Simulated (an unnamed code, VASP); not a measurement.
# TiAl3 in VASP and in the unnamed code

INCAR

```
PREC = Accurate ; ENCUT = 520
EDIFF = 1E-7 ; ISMEAR = 0
SIGMA = 0.15 ; LREAL = F
LASPH = T ; NELM = 60
ALGO = Fast ; ISIF = 2
LWAVE = F ; LCHARG = T
GGA = PE ; LELF = T
LVHAR = T ; NBANDS = 18
```

KPOINTS

```
Automatic mesh
0
Gamma
  16 16 16
```

The input POSCAR:

```
TiAl3
1.0
   -2.0425044721      2.0425044721      4.2271672554
    2.0425044721     -2.0425044721      4.2271672554
    2.0425044721      2.0425044721     -4.2271672554
Ti Al
1 3
Direct
    0.0000000000      0.0000000000      0.0000000000
    0.5000000000      0.5000000000      0.0000000000
    0.7500000000      0.2500000000      0.5000000000
    0.2500000000      0.7500000000      0.5000000000
```

Input for the unnamed code:

```yaml
crystal:
  lattice:
    - [-2.0425044721, 2.0425044721, 4.2271672554]
    - [2.0425044721, -2.0425044721, 4.2271672554]
    - [2.0425044721, 2.0425044721, -4.2271672554]
  atoms:
    - { symbol: Ti, position: [0.0, 0.0, 0.0] }
    - { symbol: Al, position: [0.5, 0.5, 0.0] }
    - { symbol: Al, position: [0.75, 0.25, 0.5] }
    - { symbol: Al, position: [0.25, 0.75, 0.5] }
basis:
  ecutwfc: 520.0
kpoints:
  mp_grid: { grid: [16, 16, 16] }
hamiltonian:
  xc: pbe
  pseudopotentials: { kind: paw, paw: { folder: soft_1 } }
scf:
  occupations: { method: gaussian, width: 0.15 }
output:
  forces: true
  stress: true
  eigenvalues: true
```

Alike in both runs: task single point; functional PBE; k mesh 16 × 16 × 16; occupations gaussian, width 0.15 eV; no spin polarisation.

|  | VASP | unnamed code |
| --- | --- | --- |
| version | VASP 6.6.1 | unnamed code |
| potentials or method | VASP PAW PBE potentials, release 64 (Ti_sv, Al) | scalar-relativistic, plane waves, PAW |
| plane-wave cutoff (eV) | 520 | 520 |
| valence electrons in the cell | 21 | 21 |

The unnamed code gave:

- gap on the k mesh at the Fermi level (eV): none
- pressure (GPa): -8.5
- traceless stress, the component that is largest in VASP (GPa): 6.94

**Question.** What did VASP give for the same quantities?

**Answer.** gap on the k mesh at the Fermi level (eV): none; pressure (GPa): -8.5; traceless stress, the component that is largest in VASP (GPa): 6.95.

A gap of «none» marks a metal or a gap that the smearing closes.

How long it took:

- unnamed code: 26 s of wall time on 2 threads of an Arm Neoverse N1, started by `dft run input.yaml --threads 2 --pin off --max-ram 4096MiB --backend cpu --events-out ev --progress --plain --runs-dir out`.

Each run was timed once on a host shared with other jobs, which can slow it. A run may also have computed things that aren't shown. The unnamed code was a development build.
